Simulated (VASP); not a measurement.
Set up this calculation in VASP 6.6.1, as the native input.

```
Task                   : single point
Functional             : PBE
Potentials or basis    : VASP PAW PBE potentials, release 64 (Ge_d, Bi_d, P)
Cutoff                 : 520 eV
k mesh                 : 12 × 12 × 6
Occupations            : gaussian, width 0.1 eV
Spin                   : no spin polarisation
Dipole correction      : no
Further INCAR settings : ALGO = Normal; EDIFF = 1e-06; NBANDS = 38
```

The structure of Ge2BiP3 lies in POSCAR:

```
Ge2BiP3
1.0
    4.6634157002      0.0000000000      0.0000000000
   -2.3317078501      4.0386364648      0.0000000000
    0.0000000000      0.0000000000      6.2461490689
Ge Bi P
2 1 3
Direct
    0.6666666667      0.3333333333      0.3667102722
    0.3333333333      0.6666666667      0.6332897278
    0.0000000000      0.0000000000      0.0000000000
    0.6666666667      0.3333333333      0.7750134605
    0.3333333333      0.6666666667      0.2249865395
    0.0000000000      0.0000000000      0.5000000000
```

These files were run (other wordings do the same):

INCAR

```
  ALGO = Normal
  EDIFF = 1E-6
  ENCUT = 520
  GGA = PE
  ISIF = 2
  ISMEAR = 0
  LASPH = T
  LCHARG = F
  LREAL = F
  LWAVE = F
  NBANDS = 38
  NELM = 100
  PREC = Accurate
  SIGMA = 0.1
```

KPOINTS

```
k-points
0
Gamma
  12 12 6
```

Potentials or basis: VASP PAW PBE potentials, release 64 (Ge_d, Bi_d, P).

Run with:

```sh
$ cat potpaw_PBE.64/Ge_d/POTCAR potpaw_PBE.64/Bi_d/POTCAR potpaw_PBE.64/P/POTCAR > POTCAR
$ mpirun -np 1 vasp_std > vasp.out
```

Results of the run:

The pressure is 0.0 GPa and the band gap on the k mesh is zero (bands 29 and 30 overlap by 2.84 eV).

Caveat: spin-orbit coupling is left out, which moves the levels of the heavy elements.

Run time: 5.8 min on 1 thread of Intel(R) Xeon(R) Platinum 8488C (Sapphire Rapids) (shared host), peak memory 0.52 GiB.
